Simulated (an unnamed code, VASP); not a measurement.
## Two plane-wave programs on HCl

Contents of POSCAR:

```
HCl
1.0
    0.0000000000      3.5745094998      3.5746681439
    1.6050948211      0.0000000000      3.5746681439
    1.6050948211      3.5745094998      0.0000000000
H Cl
1 1
Direct
    0.0000000000      0.0000000000      0.0000000000
    0.5000000000      0.5000000000      0.5000000000
```

The input INCAR.step1:

```
SYSTEM = HCl
PREC = Accurate ; ENCUT = 520
ISMEAR = 0 ; SIGMA = 0.01
LREAL = .False. ; LASPH = .True.
NELM = 100 ; NBANDS = 11
GGA = PE ; ALGO = Normal
EDIFF = 1E-4 ; LWAVE = .True.
LCHARG = .False.
```

Contents of INCAR.step2:

```
SYSTEM = HCl
PREC = Accurate ; ENCUT = 520
EDIFF = 1E-6 ; ISMEAR = 0
SIGMA = 0.01 ; LREAL = .False.
LASPH = .True. ; NELM = 100
ALGO = Normal ; ISIF = 2
LWAVE = .False. ; LCHARG = .True.
METAGGA = R2SCAN ; LMIXTAU = .True.
LELF = .True. ; LVHAR = .True.
NBANDS = 11 ; ISTART = 1
```

File KPOINTS:

```
Automatic mesh
0
Gamma
  10 10 10
  0 0 0
```

Input for the unnamed code:

```yaml
crystal:
  lattice:
    - [0.0, 3.5745094998, 3.5746681439]
    - [1.6050948211, 0.0, 3.5746681439]
    - [1.6050948211, 3.5745094998, 0.0]
  atoms:
    - { symbol: H, position: [0.0, 0.0, 0.0] }
    - { symbol: Cl, position: [0.5, 0.5, 0.5] }
kpoints:
  mp_grid: { grid: [10, 10, 10] }
  band_path:
    path:
      - [0.0, 0.0, 0.0]
      - [-0.499977809, 1.10955e-05, -0.4999889045]
      - [4.43811e-05, 0.5000221905, -0.4999778095]
      - [0.0, 0.350813619, 0.350813619]
      - [4.43811e-05, 0.6492085716, -0.3507914284]
      - [-0.499977809, 0.2500110955, -0.2499889045]
      - [2.21905e-05, 0.5000110953, 1.10953e-05]
      - [-0.5, -0.5, 0.0]
      - [-0.5, 0.359375, -0.140625]
    npoints: 1
hamiltonian:
  xc: r2scan
scf:
  occupations: { method: fixed }
  n_extra_bands: 4
output:
  forces: true
  stress: true
  eigenvalues: true
  write_density: true
  write_potential: true
  elf: true
  volumetric_format: npy
```

Change from the starting cell: hydrostatic strain +4.9%.

Alike in both runs: task single point; functional r2SCAN; k mesh 10 × 10 × 10; no spin polarisation.

|  | VASP | unnamed code |
| --- | --- | --- |
| version | VASP 6.6.1 | unnamed code |
| potentials or method | VASP PAW PBE potentials, release 64 (H, Cl) | plane waves, PAW |
| plane-wave cutoff (eV) | 520 | 500 |
| occupations | gaussian, width 0.01 eV | fixed |
| valence electrons in the cell | 8 | 8 |

The unnamed code gave:

* gap on the k mesh at the Fermi level (eV): 2.60
* pressure (GPa): -3.8
* traceless stress, the component that is largest in VASP (GPa): -7.50

Q: Which values does VASP return?

A: gap on the k mesh at the Fermi level (eV): 2.63; pressure (GPa): -3.9; traceless stress, the component that is largest in VASP (GPa): -7.65.

VASP's potentials were made for PBE, not for r2SCAN. The unnamed code's warnings: near symmetry operations not taken.

How long it took:

- unnamed code: 3.7 s of wall time on 4 threads of an Arm Neoverse V1, started by `dft run input.yaml --threads 4 --pin off --max-ram 4608MiB --backend cpu --events-out ev --progress --plain --runs-dir out`.

Each time is that of a single run on a host shared with other jobs, which can slow it. A run may also have computed things that aren't shown. The unnamed code was a development build. These times show the scale of the cost.
